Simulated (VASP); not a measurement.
# Bi4Se3 (P6/mmm) in VASP: single point with PBE

Aim: the single point of Bi4Se3 with PBE.

All numbers are computed with VASP 6.6.1; they aren't measurements. Logs are shortened: lines on timing, memory, paths and dates and some standing lists are left out, and cuts for length are marked.

### 1 The cell of the first run

Symmetry: P6/mmm, No. 191, hexagonal system. Conventional cell: a = 5.998 Å, b = 5.998 Å, c = 8.023 Å, α = 90.00°, β = 90.00°, γ = 120.00°. Within 2.9 Å of Bi (site symmetry 3m) lie 3 Se at 2.19 Å and 1 Bi at 2.69 Å. Se (site symmetry mmm) has 4 Bi at 2.19 Å within 2.9 Å.

### 2 Single point, PBE

Contents of INCAR:

```
SYSTEM = Bi4Se3
PREC = Accurate
ENCUT = 520
EDIFF = 1E-6
ISMEAR = 0
SIGMA = 0.1
LREAL = .False.
LASPH = .True.
NELM = 100
ALGO = Normal
ISIF = 2
LWAVE = .False.
LCHARG = .False.
GGA = PE
NBANDS = 48
```

Contents of KPOINTS:

```
regular mesh
0
Gamma
  3 3 2
  0 0 0
```

Contents of POSCAR:

```
Bi4Se3
1.0
    5.9982584900      0.0000000000      0.0000000000
   -2.9991292400      5.1946442300      0.0000000000
    0.0000000000      0.0000000000      8.0231849000
Bi Se
4 3
Direct
    0.3333333300      0.6666666700      0.8326376400
    0.6666666700      0.3333333300      0.8326376400
    0.6666666700      0.3333333300      0.1673623600
    0.3333333300      0.6666666700      0.1673623600
    0.5000000000      0.0000000000      0.0000000000
    0.0000000000      0.5000000000      0.0000000000
    0.5000000000      0.5000000000      0.0000000000
```

Potentials or basis: VASP PAW PBE potentials, release 64 (Bi_d, Se).

Run with:

```bash
> cat potpaw_PBE.64/Bi_d/POTCAR potpaw_PBE.64/Se/POTCAR > POTCAR
> mpirun -np 1 vasp_std > vasp.out
```

OUTCAR:

```text
SYSTEM = Bi4Se3
   PREC = Accurate
   ENCUT = 520
   EDIFF = 1E-6
   ISMEAR = 0
   LREAL = .False.
   LASPH = .True.
   NELM = 100
   ISIF = 2
   GGA = PE

 ion  position               nearest neighbor table
   1  0.333  0.667  0.833-   5 2.19   6 2.19   7 2.19   4 2.69   2 3.46   2 3.46   2 3.46
   2  0.667  0.333  0.833-   5 2.19   6 2.19   7 2.19   3 2.69   1 3.46   1 3.46   1 3.46
   3  0.667  0.333  0.167-   5 2.19   6 2.19   7 2.19   2 2.69   4 3.46   4 3.46   4 3.46
   4  0.333  0.667  0.167-   5 2.19   6 2.19   7 2.19   1 2.69   3 3.46   3 3.46   3 3.46
   5  0.500  0.000  0.000-   1 2.19   2 2.19   3 2.19   4 2.19
   6  0.000  0.500  0.000-   1 2.19   2 2.19   3 2.19   4 2.19
   7  0.500  0.500  0.000-   1 2.19   2 2.19   3 2.19   4 2.19

  LATTYP: Found a hexagonal cell.
 ALAT       =     5.9982584900
 C/A-ratio  =     1.3375857198

  Lattice vectors:

 A1 = (   5.9982584900,   0.0000000000,   0.0000000000)
 A2 = (  -2.9991292400,   5.1946442300,   0.0000000000)
 A3 = (   0.0000000000,   0.0000000000,   8.0231849000)

Analysis of symmetry for initial positions (statically):
=====================================================================
 Subroutine PRICEL returns:
 Original cell was already a primitive cell.

 Routine SETGRP: Setting up the symmetry group for a
 hexagonal supercell.

 Subroutine GETGRP returns: Found 24 space group operations
 (whereof 24 operations were pure point group operations)
 out of a pool of 24 trial point group operations.

The static configuration has the point symmetry D_6h.

Analysis of symmetry for dynamics (positions and initial velocities):
=====================================================================
 Subroutine PRICEL returns:
 Original cell was already a primitive cell.

 Routine SETGRP: Setting up the symmetry group for a
 hexagonal supercell.

 Subroutine GETGRP returns: Found 24 space group operations
 (whereof 24 operations were pure point group operations)
 out of a pool of 24 trial point group operations.

The dynamic configuration has the point symmetry D_6h.

 Subroutine INISYM returns: Found 24 space group operations
 (whereof 24 operations are pure point group operations),
 and found     1 'primitive' translations

----------------------------------------------------------------------------------------

                                     Primitive cell

  volume of cell :     249.9930

  direct lattice vectors                    reciprocal lattice vectors
     5.998258490  0.000000000  0.000000000     0.166715056  0.096252982  0.000000000
    -2.999129240  5.194644230  0.000000000     0.000000000  0.192505965  0.000000000
     0.000000000  0.000000000  8.023184900     0.000000000  0.000000000  0.124638783

  length of vectors
     5.998258490  5.998258487  8.023184900     0.192505965  0.192505965  0.124638783

  position of ions in fractional coordinates (direct lattice)
     0.333333330  0.666666670  0.832637640
     0.666666670  0.333333330  0.832637640
     0.666666670  0.333333330  0.167362360
     0.333333330  0.666666670  0.167362360
     0.500000000  0.000000000  0.000000000
     0.000000000  0.500000000  0.000000000
     0.500000000  0.500000000  0.000000000

  ion indices of the primitive-cell ions
   primitive index   ion index
                 1           1
                 2           2
                 3           3
                 4           4
                 5           5
                 6           6
                 7           7

----------------------------------------------------------------------------------------

 KPOINTS: regular mesh

Automatic generation of k-mesh.
 Grid dimensions read from file:
 generate k-points for:    3    3    2

 Generating k-lattice:

  Cartesian coordinates                     Fractional coordinates (reciprocal lattice)
     0.055571685  0.032084327  0.000000000     0.333333333  0.000000000  0.000000000
     0.000000000  0.064168655  0.000000000     0.000000000  0.333333333  0.000000000
     0.000000000  0.000000000  0.062319391     0.000000000  0.000000000  0.500000000

  Length of vectors
     0.064168655  0.064168655  0.062319391

  Shift w.r.t. Gamma in fractional coordinates (k-lattice)
     0.000000000  0.000000000  0.000000000

 Subroutine IBZKPT returns following result:
 ===========================================

 Found      6 irreducible k-points:

 Following reciprocal coordinates:
            Coordinates               Weight
  0.000000  0.000000  0.000000      1.000000
  0.333333  0.000000  0.000000      6.000000
  0.333333  0.333333  0.000000      2.000000
  0.000000  0.000000  0.500000      1.000000
  0.333333  0.000000  0.500000      6.000000
  0.333333  0.333333  0.500000      2.000000
   k-points           NKPTS =      6   k-points in BZ     NKDIM =      6   number of bands    NBANDS=     48
   number of dos      NEDOS =    301   number of ions     NIONS =      7
   total plane-waves  NPLWV = 138240
   dimension x,y,z NGX =    48 NGY =   48 NGZ =   60
   dimension x,y,z NGXF=    96 NGYF=   96 NGZF=  120
   ions per type =               4   3
   NGX,Y,Z   is equivalent  to a cutoff of  13.30, 13.30, 12.43 a.u.
   NGXF,Y,Z  is equivalent  to a cutoff of  26.61, 26.61, 24.86 a.u.
 SYSTEM =  Bi4Se3
   PREC   = accura    normal or accurate (medium, high low for compatibility)
   ISTART =      0    job   : 0-new  1-cont  2-samecut
   ICHARG =      2    charge: 1-file 2-atom 10-const
   ISPIN  =      1    spin polarized calculation?
   LNONCOLLINEAR =      F non collinear calculations
   LSORBIT =      F    spin-orbit coupling
   LASPH  =      T    aspherical Exc in radial PAW
   ENCUT  =  520.0 eV  38.22 Ry    6.18 a.u.  11.15 11.15 14.92*2*pi/ulx,y,z
   NELM   =    100;   NELMIN=  2; NELMDL= -5     # of ELM steps
   EDIFF  = 0.1E-05   stopping-criterion for ELM
   LREAL  =      F    real-space projection
   EDIFFG = 0.1E-04   stopping-criterion for IOM
   NSW    =      0    number of steps for IOM
   IBRION =     -1    ionic relax: 0-MD 1-quasi-New 2-CG
   NFREE  =      0    steps in history (QN), initial steepest desc. (CG)
   ISIF   =      2    stress and relaxation
   ISYM   =      2    0-nonsym 1-usesym 2-fastsym
   POTIM  = 0.5000    time-step for ionic-motion
   TEBEG  =    0.0;   TEEND  =   0.0 temperature during run
   PSTRESS=    0.0 pullay stress
   NELECT =      78.0000    total number of electrons
   NUPDOWN=      -1.0000    fix difference up-down
   EMIN   =  10.00;   EMAX   =-10.00  energy-range for DOS
   EFERMI =   0.00;   METHOD = LEGACY
   ISMEAR =     0;   SIGMA  =   0.10  broadening in eV -4-tet -1-fermi 0-gaus
   EFERMI_NEDOS =   21; number of points for ismear=-14 and -15
   IALGO  =     38    algorithm
   IMIX   =      4    mixing-type and parameters
     AMIX     =   0.40;   BMIX     =  1.00
     AMIX_MAG =   1.60;   BMIX_MAG =  1.00
  volume/ion in A,a.u.               =      35.71       241.01
  Fermi-wavevector in a.u.,A,eV,Ry     =   1.110360  2.098276 16.774611  1.232899
  Thomas-Fermi vector in A             =   2.246911
   LORBIT       =      0    0 simple, 1 ext, 2 COOP (PROOUT), +10 PAW based schemes
   GGA     = PE    functional components
   LHFCALC =     F    Hartree Fock is set to
   AEXX    =    0.0000 exact exchange contribution
   IVDW    =     0    specifies the selected vdW correction
   LEPSILON=     F    determine dielectric tensor
   LRPA    =     F    only Hartree local field effects (RPA)
 non-spin polarized calculation
 Gauss-broadening in eV      SIGMA  =   0.10
  energy-cutoff  :      520.00
  volume of cell :      249.99
 maximum number of plane-waves:      6801
 NGX is ok and might be reduce to    48
   NGX = 23   NGY = 23   NGZ = 29

 number of electron      78.0000015 magnetization

 Free energy of the ion-electron system (eV)
  ---------------------------------------------------
  ext. energy  EPLUGINS =         0.00000000
  ---------------------------------------------------
  free energy    TOTEN  =        13.45443626 eV

  energy without entropy =       13.50576495  energy(sigma->0) =       13.48010061

 E-fermi :   4.9858     XC(G=0):  -7.6481

 val. band max:        4.9528638739   @ k =   0.3333   0.0000   0.5000
 cond. band min:       5.0000987151   @ k =   0.3333   0.0000   0.5000
 fundamental gap:      0.0472348412
 Fermi energy:         4.9858095386

 k-point     1 :       0.0000    0.0000    0.0000
  band No.  band energies     occupation
      1     -20.6239      2.00000
      2     -20.6239      2.00000
      3     -20.3203      2.00000
      4     -20.2649      2.00000
      5     -20.1306      2.00000
      6     -20.1306      2.00000
[... 40 lines left out ...]
     47       8.7567      0.00000
     48       8.7567      0.00000

 k-point     2 :       0.3333    0.0000    0.0000
  band No.  band energies     occupation
      1     -20.6291      2.00000
      2     -20.5548      2.00000
      3     -20.3450      2.00000
      4     -20.2676      2.00000
      5     -20.2242      2.00000
      6     -20.1242      2.00000
[... 40 lines left out ...]
     47       9.5054      0.00000
     48       9.7531      0.00000

 k-point     3 :       0.3333    0.3333    0.0000
  band No.  band energies     occupation
      1     -20.6342      2.00000
      2     -20.4432      2.00000
      3     -20.4432      2.00000
      4     -20.2652      2.00000
      5     -20.2652      2.00000
      6     -20.1180      2.00000
[... 40 lines left out ...]
     47       9.3883      0.00000
     48       9.3883      0.00000

 k-point     4 :       0.0000    0.0000    0.5000
  band No.  band energies     occupation
      1     -20.6239      2.00000
      2     -20.6239      2.00000
      3     -20.3201      2.00000
      4     -20.2646      2.00000
      5     -20.1306      2.00000
      6     -20.1306      2.00000
[... 40 lines left out ...]
     47       8.8130      0.00000
     48       8.8130      0.00000

 k-point     5 :       0.3333    0.0000    0.5000
  band No.  band energies     occupation
      1     -20.6290      2.00000
      2     -20.5547      2.00000
      3     -20.3448      2.00000
      4     -20.2673      2.00000
      5     -20.2241      2.00000
      6     -20.1242      2.00000
[... 40 lines left out ...]
     47       9.6490      0.00000
     48       9.9337      0.00000

 k-point     6 :       0.3333    0.3333    0.5000
  band No.  band energies     occupation
      1     -20.6342      2.00000
      2     -20.4431      2.00000
      3     -20.4431      2.00000
      4     -20.2650      2.00000
      5     -20.2650      2.00000
      6     -20.1180      2.00000
[... 40 lines left out ...]
     47       9.4436      0.00000
     48       9.4491      0.00000

------------------------ aborting loop because EDIFF is reached ----------------------------------------

  FORCE on cell =-STRESS in cart. coord.  units (eV):
  Direction    XX          YY          ZZ          XY          YZ          ZX
  --------------------------------------------------------------------------------------
  -------------------------------------------------------------------------------------
  Total      108.9813878    108.9813878    136.3254300      0.0000001      0.0000000      0.0000000
  in kB      698.4496902    698.4496900    873.6946398      0.0000007      0.0000000      0.0000000
  external PRESSURE =     756.8646733 kB  Pullay stress =       0.0000000 kB

 VOLUME and BASIS-vectors are now :
 -----------------------------------------------------------------------------
  energy-cutoff  :      520.00
  volume of cell :      249.99
      direct lattice vectors                 reciprocal lattice vectors
     5.998258490  0.000000000  0.000000000     0.166715056  0.096252982  0.000000000
    -2.999129240  5.194644230  0.000000000     0.000000000  0.192505965  0.000000000
     0.000000000  0.000000000  8.023184900     0.000000000  0.000000000  0.124638783

 POSITION                                       TOTAL-FORCE (eV/Angst)
 -----------------------------------------------------------------------------------
     -0.00000      3.46310      6.68041         0.000000      0.000000    -25.506060
      2.99913      1.73155      6.68041        -0.000000     -0.000000    -25.506060
      2.99913      1.73155      1.34278        -0.000000     -0.000000     25.506060
     -0.00000      3.46310      1.34278         0.000000      0.000000     25.506060
      2.99913      0.00000      0.00000        -0.000000      0.000000      0.000000
     -1.49956      2.59732      0.00000         0.000000      0.000000      0.000000
      1.49956      2.59732      0.00000        -0.000000      0.000000      0.000000
 -----------------------------------------------------------------------------------
    total drift:                               -0.000000      0.000000      0.000000

  FREE ENERGIE OF THE ION-ELECTRON SYSTEM (eV)
  ---------------------------------------------------
  free  energy   TOTEN  =        13.4544362638 eV

  energy  without entropy=       13.5057649520  energy(sigma->0) =       13.48010061
```

Run time: 97 s. Hardware: 1 thread of Intel Xeon Platinum 8488C (Sapphire Rapids), shared host; peak memory 0.35 GiB.

What came out:

* Free energy: 13.4544 eV
* Pressure: 75.7 GPa
* Largest force: 25.506 eV/Å
* Band gap on the k mesh: zero (band 39 reaches 5.18 eV, above the bottom of band 40 at 4.94 eV)

Forces in eV/Å, atoms in the order of the input:
```
Bi    0.000   0.000 -25.506
Bi    0.000   0.000 -25.506
Bi    0.000   0.000  25.506
Bi    0.000   0.000  25.506
Se    0.000   0.000   0.000
Se    0.000   0.000   0.000
Se    0.000   0.000   0.000
```

Stress tensor (GPa, compression positive):
```
69.84  0.00  0.00
 0.00 69.84  0.00
 0.00  0.00 87.37
```

Levels at points of the mesh, in eV from the Fermi level:
```tsv
k point	band 35	band 36	band 37	band 38	band 39	band 40	band 41	band 42	band 43	band 44
(0.00, 0.00, 0.00)	-2.64	-2.60	-2.21	-1.20	-1.20	-0.05	-0.05	1.99	2.09	2.79
(0.00, 0.00, 0.50)	-3.04	-2.64	-2.10	-1.24	-1.24	0.07	0.07	1.45	2.13	2.93
```

Caveat: the k points lie up to 0.40 Å⁻¹ apart; spin-orbit coupling is left out, which moves the levels of the heavy elements; this functional lacks dispersion, which binds the layers, so the pressure and a relaxed spacing across them are unreliable; forces of over 1 eV/Å act on the atoms, so gaps and moduli don't describe the material at rest.
